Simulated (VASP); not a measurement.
Wanted: the native input for a VASP 6.6.1 run.

* Task: single point
* Functional: PBEsol
* Potentials or basis: VASP PAW PBE potentials, release 64 (Si, N)
* Cutoff: 520 eV
* k mesh: 6 × 6 × 6
* Occupations: gaussian, width 0.02 eV
* Spin: no spin polarisation
* Dipole correction: no
* Further INCAR settings: LREAL = Auto; ALGO = Normal; EDIFF = 1e-06; NBANDS = 84

The structure of Si3N4 (k06) lies in POSCAR:

```
Si3N4
1.0
    7.7712327430      0.0000000000      0.0000000000
   -3.8856163715      6.7300849742      0.0000000000
    0.0000000000      0.0000000000      5.6334481312
Si N
12 16
Direct
    0.0825020043      0.5707627296      0.1961761200
    0.4882607253      0.9174979957      0.1961761200
    0.9140818231      0.1675216591      0.9887804381
    0.5707627296      0.0825020043      0.6961761200
    0.0859181769      0.2534398360      0.4887804381
    0.1675216591      0.9140818231      0.4887804381
    0.4292372704      0.5117392747      0.1961761200
    0.7465601640      0.8324783409      0.4887804381
    0.9174979957      0.4882607253      0.6961761200
    0.5117392747      0.4292372704      0.6961761200
    0.8324783409      0.7465601640      0.9887804381
    0.2534398360      0.0859181769      0.9887804381
    0.3442414741      0.3895063598      0.4688977713
    0.0452648857      0.6557585259      0.4688977713
    0.3895063598      0.3442414741      0.9688977713
    0.6104936402      0.9547351143      0.4688977713
    0.0000000000      0.0000000000      0.9895832154
    0.9960610739      0.3151285645      0.7351037071
    0.0000000000      0.0000000000      0.4895832154
    0.6666666667      0.3333333333      0.6396703550
    0.6809325094      0.6848714355      0.2351037071
    0.6557585259      0.0452648857      0.9688977713
    0.9547351143      0.6104936402      0.9688977713
    0.3333333333      0.6666666667      0.1396703550
    0.0039389261      0.3190674906      0.2351037071
    0.3190674906      0.0039389261      0.7351037071
    0.6848714355      0.6809325094      0.7351037071
    0.3151285645      0.9960610739      0.2351037071
```

These files were run (other wordings do the same):

INCAR

```
SYSTEM = Si3N4
  PREC = Accurate
  ENCUT = 520
  EDIFF = 1E-6
  ISMEAR = 0
  SIGMA = 0.02
  LREAL = Auto
  LASPH = .TRUE.
  NELM = 100
  ALGO = Normal
  ISIF = 2
  LWAVE = .FALSE.
  LCHARG = .FALSE.
  GGA = PS
  NBANDS = 84
```

KPOINTS

```
regular mesh
0
G
  6 6 6
  0 0 0
```

Potentials or basis: VASP PAW PBE potentials, release 64 (Si, N).

Run with:

```sh
$ cat potpaw_PBE.64/Si/POTCAR potpaw_PBE.64/N/POTCAR > POTCAR
$ mpirun -np 1 vasp_std > vasp.out
```

Results of the run:

The pressure is 0.2 GPa, the largest force is 0.013 eV/Å and the band gap on the k mesh is 4.54 eV, indirect (least direct gap 4.61 eV).

Caveat: the PAW data sets were made with another functional, which shifts forces and pressure a little.

It took 17 min on 1 thread of Intel(R) Xeon(R) 6975P-C (Granite Rapids), with other jobs on the host, peak memory 0.7 GiB.
